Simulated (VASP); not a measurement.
# CuSi16 (a cell with a defect) in VASP: further runs

CuSi16 (a cell with a defect) is run at these levels: PBE+D3(BJ); tasks: single point.

Program: VASP 6.6.1. These are calculated values, not measurements. Logs are shortened: lines on timing, memory, paths and dates and some standing lists are left out, and cuts for length are marked.

## (1) The cell of the first run

The cell holds a defect, 17 atoms: a = 7.679 Å, b = 7.679 Å, c = 7.679 Å, α = 60.00°, β = 60.00°, γ = 60.00°.

## (2) Single point, PBE+D3(BJ)

File INCAR:

```
  PREC = Accurate
  ENCUT = 520
  EDIFF = 1E-7
  ISMEAR = 0
  SIGMA = 0.05
  LREAL = Auto
  LASPH = T
  NELM = 100
  ALGO = Normal
  ISIF = 2
  LWAVE = F
  LCHARG = F
  GGA = PE
  IVDW = 12
  NBANDS = 52
  NELECT = 74.0
```

File KPOINTS:

```
Automatic mesh
0
Gamma
  2 2 2
```

File POSCAR:

```
CuSi16
1.0
    0.0000000000      5.4300000000      5.4300000000
    5.4300000000      0.0000000000      5.4300000000
    5.4300000000      5.4300000000      0.0000000000
Si Cu
16 1
Direct
    0.0075065378      0.0019004604     -0.0080081952
    0.1265671271      0.1131772560      0.1338811234
    0.0091509208     -0.0253516575      0.5073019337
    0.1386717311      0.1175665746      0.6202516575
   -0.0134131676      0.4881006446      0.0389365562
    0.1278811234      0.6279658379      0.1301477901
    0.0047906998      0.5093604972      0.5032864641
    0.1148140884      0.6034783610      0.6670599448
    0.4988041436      0.0019011971     -0.0080054328
    0.6346131676      0.1341170350      0.0968529466
    0.5087911602      0.0144051565      0.4682812155
    0.6237132597      0.1176055249      0.6202591160
    0.5003545120      0.5082467772     -0.0087670350
    0.6142093002      0.6279660221      0.1301234807
    0.4827409761      0.5094006446      0.5032599448
    0.6200099448      0.6413119705      0.6188152855
    0.8375938306      0.3324032228      0.4926223757
```

Potentials or basis: VASP PAW PBE potentials, release 64 (Si, Cu).

Launch:

```console
$ cat potpaw_PBE.64/Si/POTCAR potpaw_PBE.64/Cu/POTCAR > POTCAR
$ mpirun -np 1 vasp_std > vasp.out
```

OUTCAR:

```text
PREC = Accurate
   ENCUT = 520
   EDIFF = 1E-7
   ISMEAR = 0
   LREAL = Auto
   LASPH = T
   NELM = 100
   ISIF = 2
   GGA = PE
   IVDW = 12
   NELECT = 74.0
 IVDW          = 12

 ion  position               nearest neighbor table
   1  0.008  0.002  0.992-   4 2.33   2 2.34  10 2.34   6 2.35
   2  0.127  0.113  0.134-   1 2.34   9 2.34   3 2.34   5 2.36
   3  0.009  0.975  0.507-   8 2.34   2 2.34  17 2.35   4 2.42  12 2.42
   4  0.139  0.118  0.620-  11 2.33   1 2.33   3 2.42  17 2.42   7 2.46
   5  0.987  0.488  0.039-   8 2.33   6 2.35  14 2.35   2 2.36  17 2.84
   6  0.128  0.628  0.130-  13 2.34   7 2.34   5 2.35   1 2.35
   7  0.005  0.509  0.503-   8 2.32  17 2.34   6 2.34  16 2.41   4 2.46
   8  0.115  0.603  0.667-   7 2.32  15 2.32   5 2.33   3 2.34
   9  0.499  0.002  0.992-  12 2.33   2 2.34  10 2.34  14 2.35
  10  0.635  0.134  0.097-  11 2.33   9 2.34   1 2.34  13 2.35
  11  0.509  0.014  0.468-  12 2.33   4 2.33  10 2.33  16 2.35
  12  0.624  0.118  0.620-  11 2.33   9 2.33   3 2.42  17 2.42  15 2.46
  13  0.500  0.508  0.991-  16 2.34  14 2.34   6 2.34  10 2.35
  14  0.614  0.628  0.130-  13 2.34  15 2.34   5 2.35   9 2.35
  15  0.483  0.509  0.503-   8 2.32  17 2.34  14 2.34  16 2.41  12 2.46
  16  0.620  0.641  0.619-  13 2.34  11 2.35  15 2.41   7 2.41  17 2.46
  17  0.838  0.332  0.493-   7 2.34  15 2.34   3 2.35  12 2.42   4 2.42  16 2.46   5 2.84

  LATTYP: Found a face centered cubic cell.
 ALAT       =    10.8600000000

  Lattice vectors:

 A1 = (   0.0000000000,   5.4300000000,   5.4300000000)
 A2 = (   5.4300000000,   0.0000000000,   5.4300000000)
 A3 = (   5.4300000000,   5.4300000000,   0.0000000000)

Analysis of symmetry for initial positions (statically):
=====================================================================
 Subroutine PRICEL returns:
 Original cell was already a primitive cell.

 Routine SETGRP: Setting up the symmetry group for a
 face centered cubic supercell.

 Subroutine GETGRP returns: Found  1 space group operations
 (whereof  1 operations were pure point group operations)
 out of a pool of 48 trial point group operations.

The static configuration has the point symmetry C_1 .

Analysis of symmetry for dynamics (positions and initial velocities):
=====================================================================
 Subroutine PRICEL returns:
 Original cell was already a primitive cell.

 Routine SETGRP: Setting up the symmetry group for a
 face centered cubic supercell.

 Subroutine GETGRP returns: Found  1 space group operations
 (whereof  1 operations were pure point group operations)
 out of a pool of 48 trial point group operations.

The dynamic configuration has the point symmetry C_1 .

 Subroutine INISYM returns: Found  1 space group operations
 (whereof  1 operations are pure point group operations),
 and found     1 'primitive' translations

----------------------------------------------------------------------------------------

                                     Primitive cell

  volume of cell :     320.2060

  direct lattice vectors                    reciprocal lattice vectors
     0.000000000  5.430000000  5.430000000    -0.092081031  0.092081031  0.092081031
     5.430000000  0.000000000  5.430000000     0.092081031 -0.092081031  0.092081031
     5.430000000  5.430000000  0.000000000     0.092081031  0.092081031 -0.092081031

  length of vectors
     7.679179644  7.679179644  7.679179644     0.159489025  0.159489025  0.159489025

  position of ions in fractional coordinates (direct lattice)
     0.007506538  0.001900460  0.991991805
     0.126567127  0.113177256  0.133881123
     0.009150921  0.974648342  0.507301934
     0.138671731  0.117566575  0.620251657
     0.986586832  0.488100645  0.038936556
     0.127881123  0.627965838  0.130147790
[... 9 lines left out ...]
     0.620009945  0.641311970  0.618815285
     0.837593831  0.332403223  0.492622376

  ion indices of the primitive-cell ions
   primitive index   ion index
                 1           1
                 2           2
                 3           3
                 4           4
                 5           5
                 6           6
[... 9 lines left out ...]
                16          16
                17          17

----------------------------------------------------------------------------------------

 KPOINTS: Automatic mesh

Automatic generation of k-mesh.
 Grid dimensions read from file:
 generate k-points for:    2    2    2

 Generating k-lattice:

  Cartesian coordinates                     Fractional coordinates (reciprocal lattice)
    -0.046040516  0.046040516  0.046040516     0.500000000  0.000000000  0.000000000
     0.046040516 -0.046040516  0.046040516     0.000000000  0.500000000  0.000000000
     0.046040516  0.046040516 -0.046040516     0.000000000  0.000000000  0.500000000

  Length of vectors
     0.079744512  0.079744512  0.079744512

  Shift w.r.t. Gamma in fractional coordinates (k-lattice)
     0.000000000  0.000000000  0.000000000

 Subroutine IBZKPT returns following result:
 ===========================================

 Found      8 irreducible k-points:

 Following reciprocal coordinates:
            Coordinates               Weight
  0.000000  0.000000  0.000000      1.000000
  0.500000  0.000000  0.000000      1.000000
  0.000000  0.500000  0.000000      1.000000
  0.000000  0.000000  0.500000      1.000000
  0.500000  0.500000  0.500000      1.000000
  0.500000  0.500000  0.000000      1.000000
  0.000000  0.500000  0.500000      1.000000
  0.500000  0.000000  0.500000      1.000000
   k-points           NKPTS =      8   k-points in BZ     NKDIM =      8   number of bands    NBANDS=     52
   number of dos      NEDOS =    301   number of ions     NIONS =     17
   total plane-waves  NPLWV = 216000
   dimension x,y,z NGX =    60 NGY =   60 NGZ =   60
   dimension x,y,z NGXF=   120 NGYF=  120 NGZF=  120
   ions per type =              16   1
   NGX,Y,Z   is equivalent  to a cutoff of  12.99, 12.99, 12.99 a.u.
   NGXF,Y,Z  is equivalent  to a cutoff of  25.98, 25.98, 25.98 a.u.
 SYSTEM =  unknown system
   PREC   = accura    normal or accurate (medium, high low for compatibility)
   ISTART =      0    job   : 0-new  1-cont  2-samecut
   ICHARG =      2    charge: 1-file 2-atom 10-const
   ISPIN  =      1    spin polarized calculation?
   LNONCOLLINEAR =      F non collinear calculations
   LSORBIT =      F    spin-orbit coupling
   LASPH  =      T    aspherical Exc in radial PAW
   ENCUT  =  520.0 eV  38.22 Ry    6.18 a.u.  14.28 14.28 14.28*2*pi/ulx,y,z
   NELM   =    100;   NELMIN=  2; NELMDL= -5     # of ELM steps
   EDIFF  = 0.1E-06   stopping-criterion for ELM
   LREAL  =      T    real-space projection
   EDIFFG = 0.1E-05   stopping-criterion for IOM
   NSW    =      0    number of steps for IOM
   IBRION =     -1    ionic relax: 0-MD 1-quasi-New 2-CG
   NFREE  =      0    steps in history (QN), initial steepest desc. (CG)
   ISIF   =      2    stress and relaxation
   ISYM   =      2    0-nonsym 1-usesym 2-fastsym
   POTIM  = 0.5000    time-step for ionic-motion
   TEBEG  =    0.0;   TEEND  =   0.0 temperature during run
   PSTRESS=    0.0 pullay stress
   NELECT =      74.0000    total number of electrons
   NUPDOWN=      -1.0000    fix difference up-down
   EMIN   =  10.00;   EMAX   =-10.00  energy-range for DOS
   EFERMI =   0.00;   METHOD = LEGACY
   ISMEAR =     0;   SIGMA  =   0.05  broadening in eV -4-tet -1-fermi 0-gaus
   EFERMI_NEDOS =   21; number of points for ismear=-14 and -15
   IALGO  =     38    algorithm
   IMIX   =      4    mixing-type and parameters
     AMIX     =   0.40;   BMIX     =  1.00
     AMIX_MAG =   1.60;   BMIX_MAG =  1.00
  volume/ion in A,a.u.               =      18.84       127.11
  Fermi-wavevector in a.u.,A,eV,Ry     =   1.004636  1.898488 13.732283  1.009294
  Thomas-Fermi vector in A             =   2.137265
   LORBIT       =      0    0 simple, 1 ext, 2 COOP (PROOUT), +10 PAW based schemes
   GGA     = PE    functional components
   LHFCALC =     F    Hartree Fock is set to
   AEXX    =    0.0000 exact exchange contribution
   IVDW    =    12    specifies the selected vdW correction
   LEPSILON=     F    determine dielectric tensor
   LRPA    =     F    only Hartree local field effects (RPA)
 non-spin polarized calculation
 Gauss-broadening in eV      SIGMA  =   0.05
  energy-cutoff  :      520.00
  volume of cell :      320.21
 maximum number of plane-waves:      8646
 NGX is ok and might be reduce to    60

 number of electron      74.0000001 magnetization

 Free energy of the ion-electron system (eV)
  ---------------------------------------------------
  ext. energy  EPLUGINS =         0.00000000
  ---------------------------------------------------
  free energy    TOTEN  =       -94.21005395 eV

  energy without entropy =      -94.20885524  energy(sigma->0) =      -94.20945460

 E-fermi :   6.4263     XC(G=0):  -9.6124

 val. band max:        6.3597623717   @ k =   0.0000   0.0000   0.0000
 cond. band min:       6.4928829847   @ k =   0.0000   0.0000   0.0000
 fundamental gap:      0.1331206130
 Fermi energy:         6.4263226784

 k-point     1 :       0.0000    0.0000    0.0000
  band No.  band energies     occupation
      1      -5.8933      2.00000
      2      -3.5347      2.00000
      3      -3.5074      2.00000
      4      -3.4807      2.00000
      5      -3.4696      2.00000
      6      -1.9773      2.00000
[... 41 lines left out ...]
     48       8.4449      0.00000
     49       8.5356      0.00000

 k-point     2 :       0.5000    0.0000    0.0000
  band No.  band energies     occupation
      1      -5.1865      2.00000
      2      -4.9729      2.00000
      3      -3.3092      2.00000
      4      -3.2393      2.00000
      5      -3.1369      2.00000
      6      -3.0555      2.00000
[... 304 lines left out ...]
 k-point     8 :       0.5000    0.0000    0.5000
  band No.  band energies     occupation
      1      -4.9308      2.00000
      2      -4.7104      2.00000
      3      -3.8925      2.00000
      4      -3.7685      2.00000
      5      -3.7439      2.00000
      6      -3.7353      2.00000
[... 41 lines left out ...]
     48      10.4359      0.00000
     49      10.4687      0.00000
 [bands above 49 left out]

------------------------ aborting loop because EDIFF is reached ----------------------------------------

 Edisp (eV)   -5.67296

 E8    (eV) :    -2.3532

  FORCE on cell =-STRESS in cart. coord.  units (eV):
  Direction    XX          YY          ZZ          XY          YZ          ZX
  --------------------------------------------------------------------------------------
  -------------------------------------------------------------------------------------
  Total      -7.59567    -6.99903    -6.99221     0.23530     0.66567    -0.22731
  in kB     -38.00555   -35.02022   -34.98610     1.17734     3.33074    -1.13739
  external pressure =      -36.00 kB  Pullay stress =        0.00 kB

 VOLUME and BASIS-vectors are now :
 -----------------------------------------------------------------------------
  energy-cutoff  :      520.00
  volume of cell :      320.21
      direct lattice vectors                 reciprocal lattice vectors
     0.000000000  5.430000000  5.430000000    -0.092081031  0.092081031  0.092081031
     5.430000000  0.000000000  5.430000000     0.092081031 -0.092081031  0.092081031
     5.430000000  5.430000000  0.000000000     0.092081031  0.092081031 -0.092081031

 POSITION                                       TOTAL-FORCE (eV/Angst)
 -----------------------------------------------------------------------------------
      5.39684      5.42728      0.05108         0.002538     -0.012556     -0.017635
      1.34153      1.41423      1.30181        -0.001974     -0.000207      0.000163
      8.04699      2.80434      5.34203         0.011301      0.006294     -0.007766
      4.00635      4.12095      1.39137         0.015800      0.006321      0.009380
      2.86181      5.56859      8.00755        -0.012473      0.003683     -0.003583
      4.11656      1.40110      4.10425         0.011798      0.010645      0.011886
[... 9 lines left out ...]
      6.84249      6.72682      6.84898         0.030312      0.004118     -0.003187
      4.47989      7.22307      6.35308        -0.046935     -0.053005      0.052093
 -----------------------------------------------------------------------------------
    total drift:                                0.003486      0.000251     -0.001316

  FREE ENERGIE OF THE ION-ELECTRON SYSTEM (eV)
  ---------------------------------------------------
  free  energy   TOTEN  =       -99.8830163555 eV

  energy  without entropy=      -99.8818176360  energy(sigma->0) =      -99.88241700
```

Run time: 7.6 min. Hardware: 1 thread of Intel Xeon 8259CL, shared host; peak memory 0.49 GiB.

Results:

- Free energy: -99.8830 eV
- Largest force: 0.088 eV/Å
- Dispersion energy per atom: -0.334 eV

Forces on the atoms (eV/Å):
```
Si   0.003 -0.013 -0.018
Si  -0.002  0.000  0.000
Si   0.011  0.006 -0.008
Si   0.016  0.006  0.009
Si  -0.012  0.004 -0.004
Si   0.012  0.011  0.012
Si  -0.011  0.010 -0.019
Si  -0.012 -0.010  0.010
Si   0.003  0.017  0.012
Si   0.020  0.011 -0.010
Si  -0.012  0.007 -0.008
Si   0.015 -0.008 -0.005
Si  -0.015  0.000 -0.001
Si   0.012 -0.012 -0.010
Si  -0.011  0.020 -0.010
Si   0.030  0.004 -0.003
Cu  -0.047 -0.053  0.052
```

Caveat: the k points lie up to 0.50 Å⁻¹ apart; the cell carries a net charge on a neutralising background, which shifts energy and pressure; the cell is charged against a uniform background, so pressure and absolute levels hang on convention.

## (3) Single point, PBE+D3(BJ)

File INCAR:

```
PREC = Accurate ; ENCUT = 520
EDIFF = 1E-6 ; ISMEAR = 0
SIGMA = 0.05 ; LREAL = Auto
LASPH = T ; NELM = 100
ALGO = Normal ; ISIF = 2
LWAVE = F ; LCHARG = F
GGA = PE ; IVDW = 12
NELECT = 74.0 ; NBANDS = 52
```

File KPOINTS:

```
regular mesh
0
Gamma
  2 2 2
```

File POSCAR:

```
CuSi16
1.0
    0.0000000000      5.4300000000      5.4300000000
    5.4300000000      0.0000000000      5.4300000000
    5.4300000000      5.4300000000      0.0000000000
Si Cu
16 1
Direct
   -0.0075872928      0.0129158379     -0.0020570902
    0.1254392265      0.1175353591      0.1325797422
    0.0125406998     -0.0384821363      0.5131646409
    0.1242136280      0.1171025783      0.6254372007
   -0.0040760589      0.5057738490      0.0033889503
    0.1229572744      0.6383985267      0.1194731123
   -0.0062906077      0.5046025783      0.4953611418
    0.1368867403      0.5901460405      0.6351602210
    0.4976948435      0.0130331492     -0.0014570902
    0.6204985267      0.1389211786      0.1217769797
    0.4965500000      0.0133831492      0.4937895948
    0.6328552486      0.1171937385      0.6260309392
    0.4958513812      0.5122233886     -0.0024292818
    0.6199817680      0.6386427256      0.1200093923
    0.5052925414      0.5050814917      0.4961730203
    0.6183330571      0.6390045120      0.6246546041
    0.8896982505      0.3323914365      0.3859402394
```

Potentials or basis: VASP PAW PBE potentials, release 64 (Si, Cu).

Launch:

```console
$ cat potpaw_PBE.64/Si/POTCAR potpaw_PBE.64/Cu/POTCAR > POTCAR
$ mpirun -np 1 vasp_std > vasp.out
```

It took 7.9 min on 1 thread of Intel Xeon 8259CL, shared host; peak memory 0.49 GiB.

The run converged. Its results:

| Item | Value |
| --- | --- |
| Free energy | -99.8900 eV |
| Largest force | 0.028 eV/Å |
| Dispersion energy per atom | -0.333 eV |

Forces on the atoms (eV/Å):
```
Si  -0.005 -0.006  0.010
Si  -0.003  0.019 -0.021
Si  -0.012  0.002  0.005
Si   0.003  0.000 -0.010
Si  -0.009 -0.006  0.008
Si   0.009 -0.004 -0.002
Si  -0.003  0.011  0.012
Si   0.004 -0.002  0.004
Si  -0.004 -0.015  0.013
Si  -0.006  0.007 -0.013
Si   0.005  0.000  0.008
Si   0.005  0.007 -0.002
Si   0.003 -0.002  0.007
Si   0.005  0.004 -0.008
Si  -0.004 -0.011 -0.007
Si  -0.009  0.000 -0.008
Cu   0.019 -0.002  0.004
```

Levels at points of the mesh, in eV from the Fermi level:
```
           k point  band 33  band 34  band 35  band 36  band 37  band 38  band 39  band 40  band 41  band 42
(0.00, 0.00, 0.00)    -0.89    -0.88    -0.64    -0.19    -0.17     0.17     0.61     0.61     0.64     0.65
(0.50, 0.00, 0.00)    -2.00    -0.89    -0.84    -0.75    -0.67     0.58     1.09     1.29     1.33     1.50
(0.00, 0.50, 0.00)    -2.00    -0.92    -0.91    -0.72    -0.72     0.42     1.26     1.34     1.35     1.44
(0.00, 0.00, 0.50)    -2.00    -0.89    -0.84    -0.76    -0.69     0.59     1.10     1.29     1.33     1.50
(0.50, 0.50, 0.50)    -2.00    -0.89    -0.84    -0.75    -0.66     0.58     1.09     1.29     1.33     1.50
(0.50, 0.50, 0.00)    -1.83    -1.51    -1.43    -1.41    -0.95     0.67     1.06     2.03     2.07     2.14
(0.00, 0.50, 0.50)    -1.82    -1.52    -1.43    -1.41    -0.95     0.67     1.07     2.03     2.08     2.14
(0.50, 0.00, 0.50)    -1.83    -1.51    -1.44    -1.40    -0.96     0.67     1.06     2.03     2.07     2.15
```

Caveat: the k points lie up to 0.50 Å⁻¹ apart; the cell carries a net charge on a neutralising background, which shifts energy and pressure; the cell is charged against a uniform background, so pressure and absolute levels hang on convention.
